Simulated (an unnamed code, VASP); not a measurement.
Ba2ScCuO4 in VASP and in the unnamed code

```
Ba Sc Cu O
1.0
     4.17696    0.00000    0.00000
     0.00000    4.17696    0.00000
     0.00000    0.00000    8.07886
Ba Sc Cu O
2 1 1 4
Direct
  0.50000 0.50000 0.76798
  0.50000 0.50000 0.23202
  0.00000 0.00000 0.00000
  0.00000 0.00000 0.50000
  0.00000 0.50000 0.00000
  0.50000 0.00000 0.00000
  0.00000 0.00000 0.72467
  0.00000 0.00000 0.27533
```

Alike in both runs: task relaxation of cell and atoms; functional LDA; k mesh 3 × 3 × 2; no spin polarisation.

```csv
,VASP,unnamed code
version,VASP 6.6.1,unnamed code
potentials or method,"VASP PAW LDA potentials, release 64 (Ba_sv, Sc_sv, Cu_sv_GW, O), cutoff 820 eV","plane waves, PAW"
occupations,"gaussian, width 0.01 eV",fixed
valence electrons in the cell,74,74
```

The unnamed code gave:

| Item | Value |
| --- | --- |
| relaxed volume (Å³/atom) | 16.09 |
| relaxed length of the cell vector where the two differ most in proportion (Å) | 4.062 |

Question: What did VASP give for the same quantities?

Answer: Relaxed volume (Å³/atom): 16.32; relaxed length of the cell vector where the two differ most in proportion (Å): 4.082.

LDA's correlation is that of Perdew and Zunger in VASP and of Perdew and Wang (1992) in the unnamed code. The unnamed code's warnings: stress scf threshold loose.

The k mesh is coarse, so the values compare programs but aren't converged. Neither program's run includes spin-orbit coupling.
